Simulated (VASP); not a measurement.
# Si20H8CO in VASP: further runs

Si20H8CO is run at these levels: PBE; tasks: single point.

Program: VASP 6.6.1. These are calculated values, not measurements. Logs are shortened: lines on timing, memory, paths and dates and some standing lists are left out, and cuts for length are marked.

## (1) The cell of the first run

The cell holds a slab with vacuum, 30 atoms: a = 7.679 Å, b = 7.679 Å, c = 17.256 Å, α = 90.00°, β = 90.00°, γ = 90.00°.

## (2) Single point, PBE

Input file INCAR:

```
SYSTEM = Si20H8CO
PREC     = Accurate       ! precision mode
ENCUT    = 520            ! plane-wave cutoff, eV
EDIFF    = 1E-6           ! SCF threshold, eV
ISMEAR   = -1             ! smearing method
SIGMA    = 0.02           ! smearing width, eV
LREAL    = .False.        ! projectors in reciprocal space
LASPH    = .True.         ! aspherical terms in the spheres
NELM     = 120            ! most SCF steps
ALGO     = Normal         ! electronic algorithm
ISIF     = 2              ! what is computed and relaxed
LWAVE    = .False.        ! write WAVECAR
LCHARG   = .True.         ! write CHGCAR
GGA      = PE             ! functional
LELF     = .True.         ! ELF
LVHAR    = .True.       
NBANDS   = 70             ! bands
GGA_COMPAT= .False.      
NELMDL   = -8
```

Input file KPOINTS:

```
Automatic mesh
0
Gamma
  2 2 1
  0 0 0
```

Input file POSCAR:

```
Si20H8CO
1.0
    7.6791800000      0.0000000000      0.0000000000
    0.0000000000      7.6791800000      0.0000000000
    0.0000000000      0.0000000000     17.2555000000
H Si C O
8 20 1 1
Direct
    0.4093920184      0.0000000000      0.0579525369
    0.0906079816      0.0000000000      0.0579525369
    0.9093920184      0.0000000000      0.0579525369
    0.5906079816      0.0000000000      0.0579525369
    0.4093920184      0.5000000000      0.0579525369
    0.0906079816      0.5000000000      0.0579525369
    0.9093920184      0.5000000000      0.0579525369
    0.5906079816      0.5000000000      0.0579525369
    0.2500000000      0.0000000000      0.1081104575
    0.7500000000      0.0000000000      0.1081104575
    0.2500000000      0.5000000000      0.1081104575
    0.7500000000      0.5000000000      0.1081104575
    0.2308385791      0.2509148112      0.1835454203
    0.7364598824      0.2511812459      0.1852622642
    0.2431685414      0.7522463336      0.1874992321
    0.7482380931      0.7529086439      0.1898854858
   -0.0172487167      0.2591548837      0.2659596071
    0.4793375074      0.2590634677      0.2587070789
   -0.0001975471      0.7557368104      0.2733039900
    0.4907707594      0.7783023708      0.2658012228
    0.0126650241      0.0138282994      0.3493321550
    0.4642265190      0.0257500150      0.3487840399
    0.0160062663      0.4992026492      0.3535920721
    0.5022058345      0.5146545595      0.3306087914
    0.2338870817      0.0541121578      0.4456827678
    0.7412054412      0.1107232804      0.3845631248
    0.2405690451      0.3632976438      0.4285538524
    0.7413493368      0.4106831719      0.4026119208
    0.4454380546      0.4764532151      0.4362904581
    0.5931023885      0.4431096810      0.4798003535
```

Potentials or basis: VASP PAW PBE potentials, release 64 (H, Si, C, O).

Started as:

```sh
$ cat potpaw_PBE.64/H/POTCAR potpaw_PBE.64/Si/POTCAR potpaw_PBE.64/C/POTCAR potpaw_PBE.64/O/POTCAR > POTCAR
$ mpirun -np 1 vasp_std > vasp.out
```

OUTCAR:

```text
SYSTEM = Si20H8CO
   PREC = Accurate
   ENCUT = 520
   EDIFF = 1E-6
   ISMEAR = -1
   LREAL = .False.
   LASPH = .True.
   NELM = 120
   ISIF = 2
   GGA = PE
   NELMDL = -8

 ion  position               nearest neighbor table
   1  0.409  0.000  0.058-   9 1.50
   2  0.091  0.000  0.058-   9 1.50
   3  0.909  0.000  0.058-  10 1.50
   4  0.591  0.000  0.058-  10 1.50
   5  0.409  0.500  0.058-  11 1.50
   6  0.091  0.500  0.058-  11 1.50
   7  0.909  0.500  0.058-  12 1.50
   8  0.591  0.500  0.058-  12 1.50
   9  0.250  0.000  0.108-   1 1.50   2 1.50  13 2.33  15 2.35
  10  0.750  0.000  0.108-   3 1.50   4 1.50  14 2.35  16 2.36
  11  0.250  0.500  0.108-   5 1.50   6 1.50  13 2.32  15 2.37
  12  0.750  0.500  0.108-   7 1.50   8 1.50  14 2.33  16 2.40
  13  0.231  0.251  0.184-  18 2.31  11 2.32   9 2.33  17 2.38
  14  0.736  0.251  0.185-  12 2.33  10 2.35  18 2.35  17 2.35
  15  0.243  0.752  0.187-  20 2.34   9 2.35  11 2.37  19 2.38
  16  0.748  0.753  0.190-  10 2.36  20 2.38  12 2.40  19 2.41
  17  0.983  0.259  0.266-  14 2.35  13 2.38  21 2.38  23 2.40  26 2.99
  18  0.479  0.259  0.259-  13 2.31  24 2.33  14 2.35  22 2.37
  19  1.000  0.756  0.273-  21 2.38  15 2.38  16 2.41  23 2.41
  20  0.491  0.778  0.266-  24 2.31  15 2.34  16 2.38  22 2.39
  21  0.013  0.014  0.349-  26 2.30  19 2.38  17 2.38  25 2.40
  22  0.464  0.026  0.349-  26 2.31  18 2.37  20 2.39  25 2.44
  23  0.016  0.499  0.354-  28 2.37  27 2.40  17 2.40  19 2.41
  24  0.502  0.515  0.331-  29 1.90  20 2.31  18 2.33  28 2.36  27 2.87
  25  0.234  0.054  0.446-  27 2.39  21 2.40  22 2.44
  26  0.741  0.111  0.385-  21 2.30  22 2.31  28 2.32  17 2.99
  27  0.241  0.363  0.429-  29 1.80  25 2.39  23 2.40  24 2.87
  28  0.741  0.411  0.403-  30 1.77  26 2.32  24 2.36  23 2.37  29 2.40
  29  0.445  0.476  0.436-  30 1.38  27 1.80  24 1.90  28 2.40
  30  0.593  0.443  0.480-  29 1.38  28 1.77

  LATTYP: Found a simple tetragonal cell.
 ALAT       =     7.6791800000
 C/A-ratio  =     2.2470498152

  Lattice vectors:

 A1 = (   7.6791800000,   0.0000000000,   0.0000000000)
 A2 = (   0.0000000000,   7.6791800000,   0.0000000000)
 A3 = (   0.0000000000,   0.0000000000,  17.2555000000)

Analysis of symmetry for initial positions (statically):
=====================================================================
 Subroutine PRICEL returns:
 Original cell was already a primitive cell.

 Routine SETGRP: Setting up the symmetry group for a
 simple tetragonal supercell.

 Subroutine GETGRP returns: Found  1 space group operations
 (whereof  1 operations were pure point group operations)
 out of a pool of 16 trial point group operations.

The static configuration has the point symmetry C_1 .

Analysis of symmetry for dynamics (positions and initial velocities):
=====================================================================
 Subroutine PRICEL returns:
 Original cell was already a primitive cell.

 Routine SETGRP: Setting up the symmetry group for a
 simple tetragonal supercell.

 Subroutine GETGRP returns: Found  1 space group operations
 (whereof  1 operations were pure point group operations)
 out of a pool of 16 trial point group operations.

The dynamic configuration has the point symmetry C_1 .

 Subroutine INISYM returns: Found  1 space group operations
 (whereof  1 operations are pure point group operations),
 and found     1 'primitive' translations

----------------------------------------------------------------------------------------

                                     Primitive cell

  volume of cell :    1017.5535

  direct lattice vectors                    reciprocal lattice vectors
     7.679180000  0.000000000  0.000000000     0.130222237  0.000000000  0.000000000
     0.000000000  7.679180000  0.000000000     0.000000000  0.130222237  0.000000000
     0.000000000  0.000000000 17.255500000     0.000000000  0.000000000  0.057952537

  length of vectors
     7.679180000  7.679180000 17.255500000     0.130222237  0.130222237  0.057952537

  position of ions in fractional coordinates (direct lattice)
     0.409392018  0.000000000  0.057952537
     0.090607982  0.000000000  0.057952537
     0.909392018  0.000000000  0.057952537
     0.590607982  0.000000000  0.057952537
     0.409392018  0.500000000  0.057952537
     0.090607982  0.500000000  0.057952537
[... 22 lines left out ...]
     0.445438055  0.476453215  0.436290458
     0.593102389  0.443109681  0.479800354

  ion indices of the primitive-cell ions
   primitive index   ion index
                 1           1
                 2           2
                 3           3
                 4           4
                 5           5
                 6           6
[... 22 lines left out ...]
                29          29
                30          30

----------------------------------------------------------------------------------------

 KPOINTS: Automatic mesh

Automatic generation of k-mesh.
 Grid dimensions read from file:
 generate k-points for:    2    2    1

 Generating k-lattice:

  Cartesian coordinates                     Fractional coordinates (reciprocal lattice)
     0.065111119  0.000000000  0.000000000     0.500000000  0.000000000  0.000000000
     0.000000000  0.065111119  0.000000000     0.000000000  0.500000000  0.000000000
     0.000000000  0.000000000  0.057952537     0.000000000  0.000000000  1.000000000

  Length of vectors
     0.065111119  0.065111119  0.057952537

  Shift w.r.t. Gamma in fractional coordinates (k-lattice)
     0.000000000  0.000000000  0.000000000

 Subroutine IBZKPT returns following result:
 ===========================================

 Found      4 irreducible k-points:

 Following reciprocal coordinates:
            Coordinates               Weight
  0.000000  0.000000  0.000000      1.000000
  0.500000  0.000000  0.000000      1.000000
  0.000000  0.500000  0.000000      1.000000
  0.500000  0.500000  0.000000      1.000000
   k-points           NKPTS =      4   k-points in BZ     NKDIM =      4   number of bands    NBANDS=     70
   number of dos      NEDOS =    301   number of ions     NIONS =     30
   total plane-waves  NPLWV = 460800
   dimension x,y,z NGX =    60 NGY =   60 NGZ =  128
   dimension x,y,z NGXF=   120 NGYF=  120 NGZF=  256
   ions per type =               8  20   1   1
   NGX,Y,Z   is equivalent  to a cutoff of  12.99, 12.99, 12.33 a.u.
   NGXF,Y,Z  is equivalent  to a cutoff of  25.98, 25.98, 24.66 a.u.
 SYSTEM =  Si20H8CO
   PREC   = accura    normal or accurate (medium, high low for compatibility)
   ISTART =      0    job   : 0-new  1-cont  2-samecut
   ICHARG =      2    charge: 1-file 2-atom 10-const
   ISPIN  =      1    spin polarized calculation?
   LNONCOLLINEAR =      F non collinear calculations
   LSORBIT =      F    spin-orbit coupling
   LASPH  =      T    aspherical Exc in radial PAW
   ENCUT  =  520.0 eV  38.22 Ry    6.18 a.u.  14.28 14.28 32.08*2*pi/ulx,y,z
   NELM   =    120;   NELMIN=  2; NELMDL= -8     # of ELM steps
   EDIFF  = 0.1E-05   stopping-criterion for ELM
   LREAL  =      F    real-space projection
   EDIFFG = 0.1E-04   stopping-criterion for IOM
   NSW    =      0    number of steps for IOM
   IBRION =     -1    ionic relax: 0-MD 1-quasi-New 2-CG
   NFREE  =      0    steps in history (QN), initial steepest desc. (CG)
   ISIF   =      2    stress and relaxation
   ISYM   =      2    0-nonsym 1-usesym 2-fastsym
   POTIM  = 0.5000    time-step for ionic-motion
   TEBEG  =    0.0;   TEEND  =   0.0 temperature during run
   PSTRESS=    0.0 pullay stress
   NELECT =      98.0000    total number of electrons
   NUPDOWN=      -1.0000    fix difference up-down
   EMIN   =  10.00;   EMAX   =-10.00  energy-range for DOS
   EFERMI =   0.00;   METHOD = LEGACY
   ISMEAR =    -1;   SIGMA  =   0.02  broadening in eV -4-tet -1-fermi 0-gaus
   EFERMI_NEDOS =   21; number of points for ismear=-14 and -15
   IALGO  =     38    algorithm
   IMIX   =      4    mixing-type and parameters
     AMIX     =   0.40;   BMIX     =  1.00
     AMIX_MAG =   1.60;   BMIX_MAG =  1.00
  volume/ion in A,a.u.               =      33.92       228.89
  Fermi-wavevector in a.u.,A,eV,Ry     =   0.750409  1.418067  7.661617  0.563113
  Thomas-Fermi vector in A             =   1.847153
   LORBIT       =      0    0 simple, 1 ext, 2 COOP (PROOUT), +10 PAW based schemes
   GGA     = PE    functional components
   LHFCALC =     F    Hartree Fock is set to
   AEXX    =    0.0000 exact exchange contribution
   IVDW    =     0    specifies the selected vdW correction
   LEPSILON=     F    determine dielectric tensor
   LRPA    =     F    only Hartree local field effects (RPA)
 non-spin polarized calculation
  energy-cutoff  :      520.00
  volume of cell :     1017.55
 maximum number of plane-waves:     27424
 NGX is ok and might be reduce to    60

 number of electron      98.0000003 magnetization

 Free energy of the ion-electron system (eV)
  ---------------------------------------------------
  ext. energy  EPLUGINS =         0.00000000
  ---------------------------------------------------
  free energy    TOTEN  =      -142.95361051 eV

  energy without entropy =     -142.95327721  energy(sigma->0) =     -142.95344386

 E-fermi :   0.0028     XC(G=0):  -4.9452

 val. band max:       -0.1186696498   @ k =   0.5000   0.0000   0.0000
 cond. band min:       0.1264065810   @ k =   0.0000   0.5000   0.0000
 fundamental gap:      0.2450762308
 Fermi energy:         0.0028498745

 k-point     1 :       0.0000    0.0000    0.0000
  band No.  band energies     occupation
      1     -21.9102      2.00000
      2     -12.3575      2.00000
      3     -11.6696      2.00000
      4     -10.8192      2.00000
      5     -10.1373      2.00000
      6     -10.0410      2.00000
[... 53 lines left out ...]
     60       2.1490      0.00000
     61       2.2616      0.00000

 k-point     2 :       0.5000    0.0000    0.0000
  band No.  band energies     occupation
      1     -21.9102      2.00000
      2     -12.2724      2.00000
      3     -11.5452      2.00000
      4     -11.1107      2.00000
      5     -10.4694      2.00000
      6     -10.0489      2.00000
[... 53 lines left out ...]
     60       2.3194      0.00000
     61       2.4586      0.00000

 k-point     3 :       0.0000    0.5000    0.0000
  band No.  band energies     occupation
      1     -21.9102      2.00000
      2     -12.2756      2.00000
      3     -11.4894      2.00000
      4     -11.0957      2.00000
      5     -10.4970      2.00000
      6      -9.9900      2.00000
[... 53 lines left out ...]
     60       2.3203      0.00000
     61       2.4429      0.00000

 k-point     4 :       0.5000    0.5000    0.0000
  band No.  band energies     occupation
      1     -21.9102      2.00000
      2     -12.2349      2.00000
      3     -11.3190      2.00000
      4     -10.8083      2.00000
      5     -10.6177      2.00000
      6     -10.5630      2.00000
[... 53 lines left out ...]
     60       2.9275      0.00000
     61       2.9609      0.00000
 [bands above 61 left out]

------------------------ aborting loop because EDIFF is reached ----------------------------------------

  FORCE on cell =-STRESS in cart. coord.  units (eV):
  Direction    XX          YY          ZZ          XY          YZ          ZX
  --------------------------------------------------------------------------------------
  -------------------------------------------------------------------------------------
  Total       15.1159450      2.7250623     -0.1056874      0.5829830     -2.9260948      2.5854876
  in kB       23.8006404      4.2907160     -0.1664089      0.9179294     -4.6072495      4.0709503
  external PRESSURE =       9.3083158 kB  Pullay stress =       0.0000000 kB

 VOLUME and BASIS-vectors are now :
 -----------------------------------------------------------------------------
  energy-cutoff  :      520.00
  volume of cell :     1017.55
      direct lattice vectors                 reciprocal lattice vectors
     7.679180000  0.000000000  0.000000000     0.130222237  0.000000000  0.000000000
     0.000000000  7.679180000  0.000000000     0.000000000  0.130222237  0.000000000
     0.000000000  0.000000000 17.255500000     0.000000000  0.000000000  0.057952537

 POSITION                                       TOTAL-FORCE (eV/Angst)
 -----------------------------------------------------------------------------------
      3.14379      0.00000      1.00000        -0.552968      0.026834      0.083473
      0.69580      0.00000      1.00000         0.674876     -0.076551     -0.153196
      6.98338      0.00000      1.00000        -0.592398      0.031456      0.008933
      4.53539      0.00000      1.00000         0.602360     -0.096575     -0.009782
      3.14379      3.83959      1.00000        -0.591455     -0.000982      0.048291
      0.69580      3.83959      1.00000         0.658887      0.157340     -0.103771
[... 22 lines left out ...]
      3.42060      3.65877      7.52841        -0.223250     -0.015246     -0.133724
      4.55454      3.40272      8.27919         0.228643     -0.123130      0.152686
 -----------------------------------------------------------------------------------
    total drift:                               -0.000386     -0.000165     -0.000978

  FREE ENERGIE OF THE ION-ELECTRON SYSTEM (eV)
  ---------------------------------------------------
  free  energy   TOTEN  =      -142.9536105134 eV

  energy  without entropy=     -142.9532772066  energy(sigma->0) =     -142.95344386
```

It took 12 min on 1 thread of Oxide Virtual Turin-like, shared host; peak memory 0.96 GiB.

Results:

```yaml
Free_energy: -142.9536 eV
Largest_force: 0.696 eV/Å
Band_gap_on_the_k_mesh: 0.25 eV (least direct gap 0.36 eV)
```

Forces on the atoms (eV/Å):
```
H   -0.553  0.027  0.083
H    0.675 -0.077 -0.153
H   -0.592  0.031  0.009
H    0.602 -0.097 -0.010
H   -0.591 -0.001  0.048
H    0.659  0.157 -0.104
H   -0.581  0.064  0.058
H    0.627  0.137 -0.037
Si  -0.602 -0.045 -0.149
Si   0.136 -0.042  0.125
Si  -0.282  0.222 -0.045
Si  -0.171  0.221  0.203
Si   0.020  0.005  0.005
Si   0.024 -0.002  0.007
Si   0.021 -0.008 -0.002
Si   0.023 -0.013  0.004
Si   0.037 -0.036  0.006
Si   0.029 -0.033 -0.007
Si   0.034 -0.027 -0.004
Si   0.028 -0.043  0.002
Si   0.047 -0.039 -0.006
Si   0.060 -0.024 -0.014
Si   0.059 -0.041  0.009
Si   0.045 -0.030 -0.016
Si   0.061 -0.023 -0.022
Si   0.058 -0.037 -0.028
Si   0.012 -0.043  0.066
Si   0.111 -0.067 -0.049
C   -0.223 -0.015 -0.134
O    0.229 -0.123  0.153
```

Levels at points of the mesh, in eV from the valence-band top:
| k point | band 45 | band 46 | band 47 | band 48 | band 49 | band 50 | band 51 | band 52 | band 53 | band 54 |
| --- | --- | --- | --- | --- | --- | --- | --- | --- | --- | --- |
| (0.00, 0.00, 0.00) | -1.21 | -1.15 | -0.95 | -0.80 | -0.38 | 0.29 | 0.71 | 1.02 | 1.15 | 1.32 |
| (0.50, 0.00, 0.00) | -1.52 | -1.10 | -1.03 | -0.80 | 0.00 | 0.36 | 1.22 | 1.35 | 1.66 | 1.71 |
| (0.00, 0.50, 0.00) | -1.45 | -1.00 | -0.93 | -0.72 | -0.33 | 0.25 | 0.84 | 1.26 | 1.56 | 1.62 |
| (0.50, 0.50, 0.00) | -1.70 | -1.66 | -1.49 | -0.67 | -0.12 | 0.45 | 1.19 | 1.64 | 1.86 | 1.99 |

Caveat: there is no dipole correction, which matters where the two faces differ.

(Part 1 of 2 ends here.)
